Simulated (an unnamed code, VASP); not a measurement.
**AlCu3: VASP beside the unnamed code**

File INCAR:

```
  PREC = Accurate
  ENCUT = 520
  EDIFF = 1E-6
  ISMEAR = 0
  SIGMA = 0.15
  LREAL = False
  LASPH = True
  NELM = 80
  ALGO = Fast
  ISIF = 2
  LWAVE = False
  LCHARG = False
  NBANDS = 26
```

File KPOINTS:

```
regular mesh
0
Gamma
  12 12 12
```

Contents of POSCAR:

```
AlCu3
1.0
    3.6787514798      0.0000000000      0.0000000000
    0.0000000000      3.6787514798      0.0000000000
    0.0000000000      0.0000000000      3.6787514798
Al Cu
1 3
Direct
    0.0000000000      0.0000000000      0.0000000000
    0.5000000000      0.4946503589      0.0000000000
    0.5000000000      0.0000000000      0.5000000000
    0.0000000000      0.5053496411      0.5000000000
```

Input for the unnamed code:

```yaml
crystal:
  lattice:
    - [3.6787514798, 0.0, 0.0]
    - [0.0, 3.6787514798, 0.0]
    - [0.0, 0.0, 3.6787514798]
  atoms:
    - { symbol: Al, position: [0.0, 0.0, 0.0] }
    - { symbol: Cu, position: [0.5, 0.4946503589, 0.0] }
    - { symbol: Cu, position: [0.5, 0.0, 0.5] }
    - { symbol: Cu, position: [0.0, 0.5053496411, 0.5] }
basis:
  ecutwfc: 520.0
kpoints:
  mp_grid: { grid: [12, 12, 12] }
hamiltonian:
  xc: lda
  pseudopotentials: { kind: paw, paw: { folder: soft_1 } }
scf:
  occupations: { method: gaussian, width: 0.15 }
output:
  forces: true
  stress: true
  eigenvalues: true
```

Change from the starting cell: mode 5 frozen in at -0.019 Å, equal normal strain along x, y and z +0.0250.

Alike in both runs: task single point; functional LDA; k mesh 12 × 12 × 12; occupations gaussian, width 0.15 eV; no spin polarisation.

|  | VASP | unnamed code |
| --- | --- | --- |
| version | VASP 6.6.1 | unnamed code |
| potentials or method | VASP PAW LDA potentials, release 64 (Al, Cu), cutoff 520 eV | scalar-relativistic, plane waves, PAW |
| valence electrons in the cell | 36 | 60 |

```tsv
	VASP	unnamed code	unnamed code less VASP
gap on the k mesh at the Fermi level (eV)	none	none	-
pressure (GPa)	-9.8	-10.4	-0.53
rms of the force components (eV/Å)	0.038	0.037	-0.0012
```

LDA's correlation is that of Perdew and Zunger in VASP and of Perdew and Wang (1992) in the unnamed code. Atom by atom the forces differ by 0.001 eV/Å (rms over components). A gap of «none» marks a metal or a gap that the smearing closes. VASP's potentials hold 36 valence electrons a cell and the unnamed code's 60, so a difference there can come from the potentials and not from the codes.

Time and hardware:

- unnamed code: 28 s of wall time on 2 threads of an Arm Neoverse V1, started by `dft run input.yaml --threads 2 --pin off --max-ram 4096MiB --backend cpu --events-out ev --progress --plain --runs-dir out`.

Each time is that of a single run on a shared host, so it is rough. A run may also have computed things that aren't shown. The unnamed code was a development build.
